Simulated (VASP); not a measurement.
# ZnS (Cm) in VASP: notebook

ZnS is run at these levels: r2SCAN; tasks: single point.

Everything below comes from runs of VASP 6.6.1. Logs are shortened: lines on timing, memory, paths and dates and some standing lists are left out, and cuts for length are marked.

## (1) The cell of the first run

Symmetry: Cm, No. 8, monoclinic system. Conventional cell: a = 6.593 Å, b = 3.807 Å, c = 12.540 Å, α = 90.00°, β = 95.03°, γ = 90.00°. Within 3.1 Å of Zn (site symmetry m) lie 4 S at 2.33 to 2.58 Å. Within 3.1 Å of Zn (site symmetry m) lie 4 S at 2.33 to 2.34 Å. Within 3.1 Å of Zn (site symmetry m) lie 4 S at 2.33 to 2.34 Å. Zn (site symmetry m) has 4 S at 2.33 to 2.34 Å within 3.1 Å. Within 3.1 Å of S (site symmetry m) lie 4 Zn at 2.33 to 2.58 Å. Within 3.1 Å of S (site symmetry m) lie 4 Zn at 2.33 to 2.34 Å. Within 3.1 Å of S (site symmetry m) lie 4 Zn at 2.33 to 2.34 Å. S (site symmetry m) has 4 Zn at 2.33 to 2.34 Å within 3.1 Å.

## (2) Single point, r2SCAN (the part above a cut slid along it)

Contents of POSCAR:

```
ZnS
1.0
   -3.8067217473      0.0000000000      0.0000000000
   -1.9033608736     -3.2967177383      0.0000000000
   -4.7582118480     -2.7471548914     12.4914703042
Zn S
4 4
Direct
   -0.4220064814     -0.4220064814      0.9064440355
   -0.0053564814     -0.0053564814      0.4064440355
    0.5363018519      0.5363018519      0.1564440355
    0.1196518519      0.1196518519      0.6564440355
    0.2553731481      0.2553731481      0.0935559645
   -0.1612768519     -0.1612768519      0.5935559645
    0.3803814814      0.3803814814      0.3435559645
   -0.0362685186     -0.0362685186      0.8435559645
```

Contents of INCAR.step1:

```
ALGO     = Normal         # electronic algorithm
EDIFF    = 1E-4           # SCF threshold, eV
ENCUT    = 520            # plane-wave cutoff, eV
GGA      = PE             # functional
ISMEAR   = 0              # smearing method
LASPH    = T              # aspherical terms in the spheres
LCHARG   = F              # write CHGCAR
LREAL    = F              # projectors in reciprocal space
LWAVE    = T              # write WAVECAR
NBANDS   = 46             # bands
NELM     = 80             # most SCF steps
PREC     = Accurate       # precision mode
SIGMA    = 0.05           # smearing width, eV
```

Contents of INCAR.step2:

```
ALGO     = Normal         # electronic algorithm
EDIFF    = 1E-7           # SCF threshold, eV
ENCUT    = 520            # plane-wave cutoff, eV
ISIF     = 2              # what is computed and relaxed
ISMEAR   = 0              # smearing method
ISTART   = 1            
LASPH    = T              # aspherical terms in the spheres
LCHARG   = F              # write CHGCAR
LMIXTAU  = T            
LREAL    = F              # projectors in reciprocal space
LWAVE    = F              # write WAVECAR
METAGGA  = R2SCAN         # meta-GGA
NBANDS   = 46             # bands
NELM     = 80             # most SCF steps
PREC     = Accurate       # precision mode
SIGMA    = 0.05           # smearing width, eV
```

Contents of KPOINTS:

```
k-points
0
Gamma
  7 7 2
```

Potentials or basis: VASP PAW PBE potentials, release 64 (Zn, S).

Command:

```bash
cat potpaw_PBE.64/Zn/POTCAR potpaw_PBE.64/S/POTCAR > POTCAR
cp INCAR.step1 INCAR
mpirun -np 1 vasp_std > vasp.out
cp INCAR.step2 INCAR
mpirun -np 1 vasp_std > vasp.out
```

OUTCAR:

```text
EDIFF = 1E-7
   ENCUT = 520
   ISIF = 2
   ISMEAR = 0
   ISTART = 1
   LASPH = T
   LREAL = F
   METAGGA = R2SCAN
   NELM = 80
   PREC = Accurate

 ion  position               nearest neighbor table
   1  0.578  0.578  0.906-   8 2.33   8 2.33   8 2.33   5 2.58
   2  0.995  0.995  0.406-   7 2.33   7 2.33   7 2.33   6 2.34
   3  0.536  0.536  0.156-   5 2.33   5 2.33   5 2.33   7 2.34
   4  0.120  0.120  0.656-   6 2.33   6 2.33   6 2.33   8 2.34
   5  0.255  0.255  0.094-   3 2.33   3 2.33   3 2.33   1 2.58
   6  0.839  0.839  0.594-   4 2.33   4 2.33   4 2.33   2 2.34
   7  0.380  0.380  0.344-   2 2.33   2 2.33   2 2.33   3 2.34
   8  0.964  0.964  0.844-   1 2.33   1 2.33   1 2.33   4 2.34

  LATTYP: Found a base centered monoclinic cell.
 ALAT       =     6.5934354766
 B/A-ratio  =     0.5773502692
 C/A-ratio  =     1.9018511976
 COS(beta)  =    -0.0876514420

  Lattice vectors:

 A1 = (  -3.8067217473,   0.0000000000,   0.0000000000)
 A2 = (  -1.9033608736,  -3.2967177383,   0.0000000000)
 A3 = (   0.9518707729,   0.5495628469,  12.4914703042)

Analysis of symmetry for initial positions (statically):
=====================================================================
 Subroutine PRICEL returns:
 Original cell was already a primitive cell.

 Routine SETGRP: Setting up the symmetry group for a
 base centered monoclinic supercell.

 Subroutine GETGRP returns: Found  2 space group operations
 (whereof  2 operations were pure point group operations)
 out of a pool of  4 trial point group operations.

The static configuration has the point symmetry C_1h.

Analysis of symmetry for dynamics (positions and initial velocities):
=====================================================================
 Subroutine PRICEL returns:
 Original cell was already a primitive cell.

 Routine SETGRP: Setting up the symmetry group for a
 base centered monoclinic supercell.

 Subroutine GETGRP returns: Found  2 space group operations
 (whereof  2 operations were pure point group operations)
 out of a pool of  4 trial point group operations.

The dynamic configuration has the point symmetry C_1h.

 Subroutine INISYM returns: Found  2 space group operations
 (whereof  2 operations are pure point group operations),
 and found     1 'primitive' translations

----------------------------------------------------------------------------------------

                                     Primitive cell

  volume of cell :     156.7640

  direct lattice vectors                    reciprocal lattice vectors
    -3.806721747  0.000000000  0.000000000    -0.262693222  0.151666002 -0.066709521
    -1.903360874 -3.296717738  0.000000000     0.000000000 -0.303332005 -0.066709521
    -4.758211848 -2.747154891 12.491470304     0.000000000  0.000000000  0.080054627

  length of vectors
     3.806721747  3.806721747 13.646401370     0.310580851  0.310580851  0.080054627

  position of ions in fractional coordinates (direct lattice)
     0.577993519  0.577993519  0.906444036
     0.994643519  0.994643519  0.406444036
     0.536301852  0.536301852  0.156444036
     0.119651852  0.119651852  0.656444036
     0.255373148  0.255373148  0.093555964
     0.838723148  0.838723148  0.593555964
     0.380381481  0.380381481  0.343555964
     0.963731481  0.963731481  0.843555964

  ion indices of the primitive-cell ions
   primitive index   ion index
                 1           1
                 2           2
                 3           3
                 4           4
                 5           5
                 6           6
                 7           7
                 8           8

----------------------------------------------------------------------------------------

 KPOINTS: k-points

Automatic generation of k-mesh.
 Grid dimensions read from file:
 generate k-points for:    7    7    2

 Generating k-lattice:

  Cartesian coordinates                     Fractional coordinates (reciprocal lattice)
    -0.037527603  0.021666572 -0.009529932     0.142857143  0.000000000  0.000000000
     0.000000000 -0.043333144 -0.009529932     0.000000000  0.142857143 -0.000000000
     0.000000000  0.000000000  0.040027314     0.000000000  0.000000000  0.500000000

  Length of vectors
     0.044368693  0.044368693  0.040027314

  Shift w.r.t. Gamma in fractional coordinates (k-lattice)
     0.000000000  0.000000000  0.000000000

 Subroutine IBZKPT returns following result:
 ===========================================

 Found     32 irreducible k-points:

 Following reciprocal coordinates:
            Coordinates               Weight
  0.000000  0.000000  0.000000      1.000000
  0.142857 -0.000000  0.000000      4.000000
  0.285714  0.000000  0.000000      4.000000
  0.428571 -0.000000 -0.000000      4.000000
  0.142857  0.142857  0.000000      2.000000
  0.285714  0.142857  0.000000      4.000000
[... 16 lines left out ...]
  0.428571  0.142857  0.500000      4.000000
 -0.428571  0.142857  0.500000      4.000000
 [... further k-points ...]
   k-points           NKPTS =     32   k-points in BZ     NKDIM =     32   number of bands    NBANDS=     46
   number of dos      NEDOS =    301   number of ions     NIONS =      8
   total plane-waves  NPLWV =  84672
   dimension x,y,z NGX =    28 NGY =   28 NGZ =  108
   dimension x,y,z NGXF=    56 NGYF=   56 NGZF=  216
   ions per type =               4   4
   NGX,Y,Z   is equivalent  to a cutoff of  12.23, 12.23, 13.16 a.u.
   NGXF,Y,Z  is equivalent  to a cutoff of  24.46, 24.46, 26.31 a.u.
 SYSTEM =  unknown system
   PREC   = accura    normal or accurate (medium, high low for compatibility)
   ISTART =      1    job   : 0-new  1-cont  2-samecut
   ICHARG =      0    charge: 1-file 2-atom 10-const
   ISPIN  =      1    spin polarized calculation?
   LNONCOLLINEAR =      F non collinear calculations
   LSORBIT =      F    spin-orbit coupling
   LASPH  =      T    aspherical Exc in radial PAW
   ENCUT  =  520.0 eV  38.22 Ry    6.18 a.u.   7.08  7.08 25.37*2*pi/ulx,y,z
   NELM   =     80;   NELMIN=  2; NELMDL=  0     # of ELM steps
   EDIFF  = 0.1E-06   stopping-criterion for ELM
   LREAL  =      F    real-space projection
   EDIFFG = 0.1E-05   stopping-criterion for IOM
   NSW    =      0    number of steps for IOM
   IBRION =     -1    ionic relax: 0-MD 1-quasi-New 2-CG
   NFREE  =      0    steps in history (QN), initial steepest desc. (CG)
   ISIF   =      2    stress and relaxation
   ISYM   =      2    0-nonsym 1-usesym 2-fastsym
   POTIM  = 0.5000    time-step for ionic-motion
   TEBEG  =    0.0;   TEEND  =   0.0 temperature during run
   PSTRESS=    0.0 pullay stress
   NELECT =      72.0000    total number of electrons
   NUPDOWN=      -1.0000    fix difference up-down
   EMIN   =  10.00;   EMAX   =-10.00  energy-range for DOS
   EFERMI =   0.00;   METHOD = LEGACY
   ISMEAR =     0;   SIGMA  =   0.05  broadening in eV -4-tet -1-fermi 0-gaus
   EFERMI_NEDOS =   21; number of points for ismear=-14 and -15
   IALGO  =     38    algorithm
   IMIX   =      4    mixing-type and parameters
     AMIX     =   0.40;   BMIX     =  1.00
     AMIX_MAG =   1.60;   BMIX_MAG =  1.00
  volume/ion in A,a.u.               =      19.60       132.24
  Fermi-wavevector in a.u.,A,eV,Ry     =   1.263097  2.386908 21.706940  1.595415
  Thomas-Fermi vector in A             =   2.396472
   LORBIT       =      0    0 simple, 1 ext, 2 COOP (PROOUT), +10 PAW based schemes
   METAGGA = R2SCAN    functional components
   LHFCALC =     F    Hartree Fock is set to
   AEXX    =    0.0000 exact exchange contribution
   IVDW    =     0    specifies the selected vdW correction
   LEPSILON=     F    determine dielectric tensor
   LRPA    =     F    only Hartree local field effects (RPA)
 non-spin polarized calculation
 Gauss-broadening in eV      SIGMA  =   0.05
  energy-cutoff  :      520.00
  volume of cell :      156.76
 maximum number of plane-waves:      4248
   NGX = 15   NGY = 15   NGZ = 51

 number of electron      72.0000008 magnetization

 Free energy of the ion-electron system (eV)
  ---------------------------------------------------
  ext. energy  EPLUGINS =         0.00000000
  ---------------------------------------------------
  free energy    TOTEN  =       -75.08708863 eV

  energy without entropy =      -75.08708863  energy(sigma->0) =      -75.08708863

 E-fermi :   2.1967     XC(G=0): -10.3266

 val. band max:        1.9814730324   @ k =   0.0000   0.0000   0.0000
 cond. band min:       4.4708137381   @ k =   0.0000   0.0000   0.0000
 fundamental gap:      2.4893407057
 Fermi energy:         2.1966997383

 k-point     1 :       0.0000    0.0000    0.0000
  band No.  band energies     occupation
      1     -11.8501      2.00000
      2     -11.4321      2.00000
      3     -11.2660      2.00000
      4     -10.7617      2.00000
      5      -4.7939      2.00000
      6      -4.7853      2.00000
[... 38 lines left out ...]
     45       9.1291      0.00000
     46       9.2129      0.00000

 k-point     2 :       0.1429   -0.0000    0.0000
  band No.  band energies     occupation
      1     -11.7078      2.00000
      2     -11.3443      2.00000
      3     -11.1195      2.00000
      4     -10.6853      2.00000
      5      -4.7954      2.00000
      6      -4.7528      2.00000
[... 38 lines left out ...]
     45       9.2200      0.00000
     46       9.3625      0.00000

 k-point     3 :       0.2857    0.0000    0.0000
  band No.  band energies     occupation
      1     -11.3514      2.00000
      2     -11.0838      2.00000
      3     -10.8202      2.00000
      4     -10.5046      2.00000
      5      -4.7781      2.00000
      6      -4.6835      2.00000
[... 38 lines left out ...]
     45       9.7271      0.00000
     46      10.0077      0.00000

 k-point     4 :       0.4286   -0.0000   -0.0000
  band No.  band energies     occupation
      1     -11.0085      2.00000
      2     -10.8090      2.00000
      3     -10.6143      2.00000
      4     -10.3532      2.00000
      5      -4.7411      2.00000
      6      -4.6366      2.00000
[... 920 lines left out ...]
     45       9.2492      0.00000
     46       9.4435      0.00000

 k-point    23 :       0.4286    0.1429    0.5000
  band No.  band energies     occupation
      1     -11.1098      2.00000
      2     -10.8518      2.00000
      3     -10.6824      2.00000
      4     -10.3701      2.00000
      5      -4.7191      2.00000
      6      -4.6465      2.00000
[... 38 lines left out ...]
     45       9.4338      0.00000
     46       9.7114      0.00000

 k-point    24 :      -0.4286    0.1429    0.5000
  band No.  band energies     occupation
      1     -10.9088      2.00000
      2     -10.7271      2.00000
      3     -10.5650      2.00000
      4     -10.3081      2.00000
      5      -4.6984      2.00000
      6      -4.6258      2.00000
[... 38 lines left out ...]
     45       9.3556      0.00000
     46       9.7538      0.00000

 [... further k-points ...]
[... 5 lines left out ...]
  --------------------------------------------------------------------------------------
  -------------------------------------------------------------------------------------
  Total       -1.0880674     -0.0502906     -0.5608727     -0.8987411     -0.8063062     -1.3966593
  in kB      -11.1203875     -0.5139851     -5.7322933     -9.1854139     -8.2407008    -14.2742924
  external PRESSURE =      -5.7888886 kB  Pullay stress =       0.0000000 kB

 VOLUME and BASIS-vectors are now :
 -----------------------------------------------------------------------------
  energy-cutoff  :      520.00
  volume of cell :      156.76
      direct lattice vectors                 reciprocal lattice vectors
    -3.806721747  0.000000000  0.000000000    -0.262693222  0.151666002 -0.066709521
    -1.903360874 -3.296717738  0.000000000     0.000000000 -0.303332005 -0.066709521
    -4.758211848 -2.747154891 12.491470304     0.000000000  0.000000000  0.080054627

 POSITION                                       TOTAL-FORCE (eV/Angst)
 -----------------------------------------------------------------------------------
     -7.61344     -4.39562     11.32282         0.372861      0.215272      0.254061
     -7.61344     -4.39562      5.07708        -0.005992     -0.003459     -0.089838
     -3.80672     -2.19781      1.95422        -0.042327     -0.024438      0.052281
     -3.80672     -2.19781      8.19995         0.008923      0.005152     -0.100553
     -1.90336     -1.09891      1.16865        -0.419105     -0.241970     -0.491822
     -7.61344     -4.39562      7.41439        -0.001649     -0.000952      0.095289
     -3.80672     -2.19781      4.29152        -0.018470     -0.010663      0.120840
     -9.51680     -5.49453     10.53725         0.105758      0.061059      0.159741
 -----------------------------------------------------------------------------------
    total drift:                               -0.008445     -0.004876     -0.010202

  FREE ENERGIE OF THE ION-ELECTRON SYSTEM (eV)
  ---------------------------------------------------
  free  energy   TOTEN  =       -75.0870886320 eV

  energy  without entropy=      -75.0870886320  energy(sigma->0) =      -75.08708863
```

Wall time 8 min (1 thread of Intel Xeon 6975P-C (Granite Rapids), shared host); peak memory 0.4 GiB.

What came out:

- Free energy: -75.0871 eV
- Pressure: -0.6 GPa
- Largest force: 0.690 eV/Å
- Band gap on the k mesh: 2.49 eV

Forces in eV/Å, atoms in the order of the input:
```
Zn   0.373  0.215  0.254
Zn  -0.006 -0.003 -0.090
Zn  -0.042 -0.024  0.052
Zn   0.009  0.005 -0.101
S   -0.419 -0.242 -0.492
S   -0.002 -0.001  0.095
S   -0.018 -0.011  0.121
S    0.106  0.061  0.160
```

Caveat: the cell differs from its parent crystal (the part above a cut slid along it); the PAW data sets were made with another functional, which shifts forces and pressure a little.

(Part 1 of 2 ends here.)
